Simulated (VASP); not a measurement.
# Y (Fm-3m) in VASP: further runs, part 2 of 2

VASP 6.6.1. The steps go on from the part before.

## Step 3: Electric field gradients, PBE (volume scaled by 1.05)

INCAR reads:

```
ALGO     = Normal         # electronic algorithm
EDIFF    = 1E-8           # SCF threshold, eV
ENCUT    = 520            # plane-wave cutoff, eV
GGA      = PE             # functional
ISIF     = 2              # what is computed and relaxed
ISMEAR   = -1             # smearing method
LASPH    = True           # aspherical terms in the spheres
LCHARG   = False          # write CHGCAR
LEFG     = True         
LREAL    = False          # projectors in reciprocal space
LWAVE    = False          # write WAVECAR
NBANDS   = 12             # bands
NELM     = 100            # most SCF steps
PREC     = Accurate       # precision mode
SIGMA    = 0.03           # smearing width, eV
```

KPOINTS reads:

```
k-points
0
Gamma
  12 12 12
```

POSCAR reads:

```
Y
1.0
    0.0000000000      2.5734370354      2.5734370354
    2.5734370354      0.0000000000      2.5734370354
    2.5734370354      2.5734370354      0.0000000000
Y
1
Direct
    0.0000000000      0.0000000000      0.0000000000
```

Potentials or basis: VASP PAW PBE potentials, release 64 (Y_sv).

Command:

```
> cat potpaw_PBE.64/Y_sv/POTCAR > POTCAR
> mpirun -np 1 vasp_std > vasp.out
```

OUTCAR:

```text
EDIFF = 1E-8
   ENCUT = 520
   GGA = PE
   ISIF = 2
   ISMEAR = -1
   LASPH = True
   LREAL = False
   NELM = 100
   PREC = Accurate

 ion  position               nearest neighbor table
   1  0.000  0.000  0.000-

  LATTYP: Found a face centered cubic cell.
 ALAT       =     5.1468740708

  Lattice vectors:

 A1 = (   0.0000000000,   2.5734370354,   2.5734370354)
 A2 = (   2.5734370354,   0.0000000000,   2.5734370354)
 A3 = (   2.5734370354,   2.5734370354,   0.0000000000)

Analysis of symmetry for initial positions (statically):
=====================================================================
 Subroutine PRICEL returns:
 Original cell was already a primitive cell.

 Routine SETGRP: Setting up the symmetry group for a
 face centered cubic supercell.

 Subroutine GETGRP returns: Found 48 space group operations
 (whereof 48 operations were pure point group operations)
 out of a pool of 48 trial point group operations.

The static configuration has the point symmetry O_h .

Analysis of symmetry for dynamics (positions and initial velocities):
=====================================================================
 Subroutine PRICEL returns:
 Original cell was already a primitive cell.

 Routine SETGRP: Setting up the symmetry group for a
 face centered cubic supercell.

 Subroutine GETGRP returns: Found 48 space group operations
 (whereof 48 operations were pure point group operations)
 out of a pool of 48 trial point group operations.

The dynamic configuration has the point symmetry O_h .

 Subroutine INISYM returns: Found 48 space group operations
[... 151 lines left out ...]
      1     -39.9218      2.00000
      2     -19.6496      2.00000
      3     -19.6496      2.00000
      4     -19.6496      2.00000
      5      -1.8065      2.00000
      6       4.6127      0.00000
      7       4.6127      0.00000
      8       4.6127      0.00000
      9       6.5061      0.00000
     10       6.5061      0.00000
     11      11.7128      0.00000
     12      14.8388      0.00000
[... 331 lines left out ...]
 k-point    24 :      -0.4167    0.1667    0.0000
  band No.  band energies     occupation
      1     -39.8636      2.00000
      2     -20.0881      2.00000
      3     -19.8022      2.00000
      4     -19.7316      2.00000
      5       1.4984      2.00000
      6       2.9463      0.17539
      7       3.9335      0.00000
      8       4.9399      0.00000
      9       7.5039      0.00000
     10       8.4152      0.00000
     11       9.8800      0.00000
     12      12.8100      0.00000

 [... further k-points ...]
[... 5 lines left out ...]
  --------------------------------------------------------------------------------------
  -------------------------------------------------------------------------------------
  Total       -0.4016870     -0.4016870     -0.4016870     -0.0000000      0.0000000     -0.0000000
  in kB      -18.8811165    -18.8811165    -18.8811165     -0.0000000      0.0000000     -0.0000000
  external PRESSURE =     -18.8811165 kB  Pullay stress =       0.0000000 kB

 VOLUME and BASIS-vectors are now :
 -----------------------------------------------------------------------------
  energy-cutoff  :      520.00
  volume of cell :       34.09
      direct lattice vectors                 reciprocal lattice vectors
     0.000000000  2.573437035  2.573437035    -0.194292688  0.194292688  0.194292688
     2.573437035  0.000000000  2.573437035     0.194292688 -0.194292688  0.194292688
     2.573437035  2.573437035  0.000000000     0.194292688  0.194292688 -0.194292688

 POSITION                                       TOTAL-FORCE (eV/Angst)
 -----------------------------------------------------------------------------------
      0.00000      0.00000      0.00000         0.000000     -0.000000     -0.000000
 -----------------------------------------------------------------------------------
    total drift:                               -0.000000     -0.000000     -0.000000

  FREE ENERGIE OF THE ION-ELECTRON SYSTEM (eV)
  ---------------------------------------------------
  free  energy   TOTEN  =        -6.3978193837 eV

  energy  without entropy=       -6.3924395327  energy(sigma->0) =       -6.39512946

 Electric field gradients (V/A^2)
---------------------------------------------------------------------
 ion       V_xx      V_yy      V_zz      V_xy      V_xz      V_yz
---------------------------------------------------------------------
   1       0.000    -0.000     0.000    -0.000    -0.000    -0.000
---------------------------------------------------------------------

 Electric field gradients after diagonalization (V/A^2)
 (convention: |V_zz| > |V_xx| > |V_yy|)
----------------------------------------------------------------------
 ion       V_xx      V_yy      V_zz     asymmetry (V_yy - V_xx)/ V_zz
----------------------------------------------------------------------
   1       0.000     0.000    -0.000       0.000
----------------------------------------------------------------------

           NMR quadrupolar parameters

 Cq : quadrupolar parameter    Cq=e*Q*V_zz/h
 eta: asymmetry parameters     (V_yy - V_xx)/ V_zz
 Q  : nuclear electric quadrupole moment in mb (millibarn)
----------------------------------------------------------------------
 ion       Cq(MHz)       eta       Q (mb)
----------------------------------------------------------------------
   1      -0.000       0.000       1.000
----------------------------------------------------------------------
```

OSZICAR:

```text
N       E                     dE             d eps       ncg     rms          rms(c)
DAV:   1     0.237260507393E+02    0.23726E+02   -0.55627E+03  1728   0.828E+02
DAV:   2    -0.535150948080E+01   -0.29078E+02   -0.28321E+02  2076   0.162E+02
DAV:   3    -0.656375678393E+01   -0.12122E+01   -0.11903E+01  2392   0.213E+01
DAV:   4    -0.660304577388E+01   -0.39289E-01   -0.39255E-01  2004   0.376E+00
DAV:   5    -0.660385905918E+01   -0.81329E-03   -0.81324E-03  2220   0.422E-01    0.218E+01
DAV:   6    -0.643249889955E+01    0.17136E+00   -0.20135E-01  1832   0.297E+00    0.133E+01
DAV:   7    -0.640121492999E+01    0.31284E-01   -0.28575E-01  2020   0.353E+00    0.113E+00
DAV:   8    -0.639802143116E+01    0.31935E-02   -0.37120E-02  2032   0.145E+00    0.239E-01
DAV:   9    -0.639789977432E+01    0.12166E-03   -0.65483E-04  2144   0.212E-01    0.130E-01
DAV:  10    -0.639782064191E+01    0.79132E-04   -0.30906E-04  1920   0.143E-01    0.438E-02
DAV:  11    -0.639782021962E+01    0.42229E-06   -0.29651E-05  1948   0.436E-02    0.131E-02
DAV:  12    -0.639781999674E+01    0.22288E-06   -0.10837E-06  2136   0.856E-03    0.107E-02
DAV:  13    -0.639781940557E+01    0.59117E-06   -0.65596E-07  2012   0.558E-03    0.661E-04
DAV:  14    -0.639781936217E+01    0.43406E-07   -0.17204E-08  1952   0.109E-03    0.450E-04
DAV:  15    -0.639781938088E+01   -0.18712E-07   -0.20118E-09  1056   0.305E-04    0.105E-04
DAV:  16    -0.639781938367E+01   -0.27856E-08   -0.37875E-10   988   0.147E-04
   1 F= -.63978194E+01 E0= -.63951295E+01  d E =-.537985E-02
```

stdout:

```text
POSCAR found type information on POSCAR Y
 POSCAR found :  1 types and       1 ions
 scaLAPACK will be used
 LDA part: xc-table for (Slater+PW92), standard interpolation
 POSCAR, INCAR and KPOINTS ok, starting setup
 FFT: planning ... GRIDC
 FFT: planning ... GRID_SOFT
 FFT: planning ... GRID
 WAVECAR not read
 entering main loop
ion   1
```

Wall time 30 s (1 thread of Intel Xeon Platinum 8259CL at 2.50GHz (Skylake/Cascade Lake), shared host); peak memory 0.19 GiB.

Results:

```
Free energy : -6.3978 eV
Pressure    : -1.9 GPa
```

Levels at points of the mesh, in eV from the Fermi level:
| k point | band 2 | band 3 | band 4 | band 5 | band 6 | band 7 | band 8 | band 9 |
| --- | --- | --- | --- | --- | --- | --- | --- | --- |
| (0.00, 0.00, 0.00) | -22.53 | -22.53 | -22.53 | -4.68 | 1.74 | 1.74 | 1.74 | 3.63 |
| (0.50, 0.00, 0.00) | -23.01 | -22.59 | -22.59 | -1.92 | 0.49 | 1.58 | 1.58 | 4.99 |
| (0.50, 0.50, 0.00) | -22.98 | -22.70 | -22.70 | -1.64 | -0.79 | 1.89 | 5.00 | 5.38 |

Caveat: the cell differs from its parent crystal (volume scaled by 1.05); without QUAD_EFG the Cq values of the log hold for a quadrupole moment of 1 mb, not for the nuclei.

## Step 4: Density of states, PBE

This run uses another cell than the first one, of 32.46 Å³/atom, 0.952 times its volume.

POSCAR reads:

```
Y
1.0
    0.0000000000      2.5319227269      2.5319227269
    2.5319227269      0.0000000000      2.5319227269
    2.5319227269      2.5319227269      0.0000000000
Y
1
Direct
    0.0000000000      0.0000000000      0.0000000000
```

INCAR.step1 reads:

```
SYSTEM = Y
  PREC = Accurate
  ENCUT = 520
  EDIFF = 1E-6
  ISMEAR = -1
  SIGMA = 0.03
  LREAL = .FALSE.
  LASPH = .TRUE.
  NELM = 80
  ALGO = Normal
  ISIF = 2
  LWAVE = .FALSE.
  LCHARG = .TRUE.
  LMAXMIX = 4
  GGA = PE
  NBANDS = 12
```

KPOINTS.step1 reads:

```
Automatic mesh
0
G
  12 12 12
  0 0 0
```

INCAR.step2 reads:

```
SYSTEM = Y
  PREC = Accurate
  ENCUT = 520
  EDIFF = 1E-6
  ISMEAR = -5
  SIGMA = 0.03
  LREAL = .FALSE.
  LASPH = .TRUE.
  NELM = 80
  ALGO = Normal
  ISIF = 2
  LWAVE = .FALSE.
  LCHARG = .FALSE.
  LMAXMIX = 4
  GGA = PE
  LORBIT = 11
  NEDOS = 2001
  ICHARG = 11
```

KPOINTS.step2 reads:

```
Automatic mesh
0
G
  18 18 18
  0 0 0
```

Command:

```
> cat potpaw_PBE.64/Y_sv/POTCAR > POTCAR
> cp INCAR.step1 INCAR
> cp KPOINTS.step1 KPOINTS
> mpirun -np 1 vasp_std > vasp.out
> cp INCAR.step2 INCAR
> cp KPOINTS.step2 KPOINTS
> mpirun -np 1 vasp_std > vasp.out
```

It took 25 s on 1 thread of Intel Xeon 6975P-C (Granite Rapids), shared host; peak memory 0.21 GiB.

It converged, with:

```yaml
Valence_electrons_inside_the_program's_atomic_spheres: Y 9.44
```

Levels at points of the mesh, in eV from the Fermi level:
| k point | band 1 | band 2 | band 3 | band 4 | band 5 | band 6 | band 7 | band 8 | band 9 |
| --- | --- | --- | --- | --- | --- | --- | --- | --- | --- |
| (0.00, 0.00, 0.00) | -42.67 | -22.37 | -22.37 | -22.37 | -4.76 | 1.79 | 1.79 | 1.79 | 3.81 |
| (0.50, 0.00, 0.00) | -42.60 | -22.94 | -22.44 | -22.44 | -1.98 | 0.62 | 1.63 | 1.63 | 5.26 |
| (0.50, 0.50, 0.00) | -42.58 | -22.90 | -22.57 | -22.57 | -1.75 | -0.87 | 2.09 | 5.27 | 5.67 |

Caveat: tetrahedron occupations give inexact forces and stress in metals.
